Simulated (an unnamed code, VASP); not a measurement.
TiAl3: VASP beside the unnamed code

```
Ti Al
1.0
     2.83968    0.00000    0.00000
     0.00000    4.68126    0.00000
     0.00000    0.00000    4.90074
Ti Al
1 3
Direct
  0.00000 0.50000 0.16592
  0.50000 0.50000 0.66727
  0.50000 0.00000 0.33091
  0.00000 0.00000 0.83590
```

Alike in both runs: task single point; functional PBEsol; k mesh 14 × 10 × 10; occupations methfessel-paxton of order 1, width 0.1 eV; no spin polarisation.

```csv
,VASP,unnamed code
version,VASP 6.6.1,unnamed code
potentials or method,"VASP PAW PBE potentials, release 64 (Ti_sv, Al)","scalar-relativistic, plane waves, PAW"
plane-wave cutoff (eV),500,420
valence electrons in the cell,21,21
```

VASP gave:

| Property | Result |
| --- | --- |
| gap on the k mesh at the Fermi level (eV) | none |
| pressure (GPa) | -2.4 |
| traceless stress, the component that is largest in VASP (GPa) | -1.45 |
| rms of the force components (eV/Å) | 0.020 |

**Question.** Estimate the unnamed code's values.

**Answer.** gap on the k mesh at the Fermi level (eV): none; pressure (GPa): -2.5; traceless stress, the component that is largest in VASP (GPa): -1.44; rms of the force components (eV/Å): 0.020.

VASP's potentials were made for PBE, not for PBEsol. Atom by atom the forces differ by 0.001 eV/Å (rms over components). A gap of «none» marks a metal or a gap that the smearing closes.

Time and hardware:

- unnamed code: 31 s of wall time on 1 thread of a virtual AMD Turin (Zen 5), started by `dft run input.yaml --threads 1 --pin off --max-ram 2560MiB --backend cpu --events-out ev --progress --plain --runs-dir out`.

Each run was timed once on a shared host, so it is rough. A time includes anything else that the run computed. The unnamed code was a development build. These times show the scale of the cost.
